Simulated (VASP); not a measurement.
Input of a VASP 6.6.1 run:

Contents of INCAR:

```
SYSTEM = GaN
PREC = Accurate
ENCUT = 520
EDIFF = 1E-6
ISMEAR = 0
SIGMA = 0.04
LREAL = .False.
LASPH = .True.
NELM = 120
ALGO = Normal
ISIF = 2
LWAVE = .False.
LCHARG = .True.
LDIPOL = .True.
IDIPOL = 3
DIPOL = 0.5 0.5 0.653
GGA = PS
IVDW = 12
LELF = .True.
LVHAR = .True.
LVACPOTAV = .True.
NBANDS = 16
GGA_COMPAT = .False.
NELMDL = -8
```

File KPOINTS:

```
Automatic mesh
0
Gamma
  12 12 1
  0 0 0
```

The input POSCAR:

```
GaN
1.0
    3.1477922019      0.0000000000      0.0000000000
   -1.5738961010      2.7260680127      0.0000000000
    0.0000000000      0.0000000000     21.3200000000
Ga N
1 1
Direct
    0.3333333333      0.6666666667      0.6519861967
    0.6666666667      0.3333333333      0.6533628610
```

Potentials or basis: VASP PAW PBE potentials, release 64 (Ga_d, N).

Command:

```bash
$ cat potpaw_PBE.64/Ga_d/POTCAR potpaw_PBE.64/N/POTCAR > POTCAR
$ mpirun -np 1 vasp_std > vasp.out
```

(1) Predict the band gap on the k mesh.

(2) Predict the largest force.

(3) Predict the dispersion energy per atom.

Results:

(1) 2.52 eV, indirect (least direct gap 2.68 eV).

(2) 0.105 eV/Å.

(3) -0.067 eV.

Caveat: the PAW data sets were made with another functional, which shifts forces and pressure a little.

Time and hardware: the PBEsol+D3(BJ) single point behind this (2 atoms in its input) took 4.1 min of wall time on one MPI rank of Intel Xeon 8259CL. The host was shared with other jobs, which can slow a run.
